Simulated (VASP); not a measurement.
Wanted: the native input for a VASP 6.6.1 run.

| Item | Value |
| --- | --- |
| Task | single point |
| Functional | PBE |
| Potentials or basis | VASP PAW PBE potentials, release 64 (Ca_sv, B) |
| Cutoff | 500 eV |
| k mesh | 6 × 6 × 6 |
| Occupations | fermi-dirac, width 0.05 eV |
| Spin | no spin polarisation |
| Dipole correction | no |
| Further INCAR settings | ALGO = Normal; EDIFF = 1e-06; NBANDS = 23 |

The structure of CaB6 lies in POSCAR:

```
CaB6
1.0
    4.1450000000      0.0000000000      0.0000000000
    0.0000000000      4.1450000000      0.0000000000
    0.0000000000      0.0000000000      4.1450000000
Ca B
1 6
Direct
    0.5000000000      0.5000000000      0.5000000000
    0.0000000000      0.0000000000      0.2930000000
    0.0000000000      0.0000000000      0.7070000000
    0.2930000000      0.0000000000      0.0000000000
    0.7070000000      0.0000000000      0.0000000000
    0.0000000000      0.2930000000      0.0000000000
    0.0000000000      0.7070000000      0.0000000000
```

One way to write it, as run:

INCAR

```
SYSTEM = CaB6
PREC = Accurate
ENCUT = 500
EDIFF = 1E-6
ISMEAR = -1
SIGMA = 0.05
LREAL = .False.
LASPH = .True.
NELM = 120
ALGO = Normal
ISIF = 2
LWAVE = .False.
LCHARG = .True.
GGA = PE
LELF = .True.
LVHAR = .True.
NBANDS = 23
GGA_COMPAT = .False.
```

KPOINTS

```
regular mesh
0
Gamma
  6 6 6
  0 0 0
```

Potentials or basis: VASP PAW PBE potentials, release 64 (Ca_sv, B).

The run is started by

```console
$ cat potpaw_PBE.64/Ca_sv/POTCAR potpaw_PBE.64/B/POTCAR > POTCAR
$ mpirun -np 1 vasp_std > vasp.out
```

Results of the run:

* Pressure: 2.4 GPa
* Largest force: 1.407 eV/Å
* Band gap on the k mesh: 0.20 eV

Caveat: forces of over 1 eV/Å act on the atoms, so gaps and moduli don't describe the material at rest.

Wall time 82 s on 1 thread of Intel(R) Xeon(R) Processor (Emerald Rapids) (shared host), peak memory 0.18 GiB.
